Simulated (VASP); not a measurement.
Here is a VASP 6.6.1 calculation.

INCAR

```
PREC = Accurate
ENCUT = 500
EDIFF = 1E-6
ISMEAR = 0
SIGMA = 0.03
LREAL = False
LASPH = True
NELM = 120
ALGO = Normal
ISIF = 2
LWAVE = False
LCHARG = False
GGA = PE
IVDW = 12
NBANDS = 17
GGA_COMPAT = False
```

KPOINTS

```
regular mesh
0
Gamma
  12 12 12
```

Contents of POSCAR:

```
PbS
1.0
    0.0000000000      2.8970648228      2.8970648228
    2.8970648228      0.0000000000      2.8970648228
    2.8970648228      2.8970648228      0.0000000000
Pb S
1 1
Direct
    0.0000000000      0.0000000000      0.0000000000
    0.5000000000      0.5000000000      0.5000000000
```

Potentials or basis: VASP PAW PBE potentials, release 64 (Pb_d, S).

Run with:

```sh
$ cat potpaw_PBE.64/Pb_d/POTCAR potpaw_PBE.64/S/POTCAR > POTCAR
$ mpirun -np 1 vasp_std > vasp.out
```

Task: Estimate the pressure.

Result: 4.7 GPa.

Task: What does it give for the band gap on the k mesh?

Result: 0.08 eV.

Task: Predict the dispersion energy per atom.

Result: -0.373 eV.

Caveat: the cell stands under pressure; spin-orbit coupling is left out, which moves the levels of the heavy elements. A k mesh can miss the band edges.

The PBE+D3(BJ) single point behind this (2 atoms in its input) needed 40 s on one MPI rank of Intel Xeon 8481C. The host was shared with other jobs, which can slow a run.
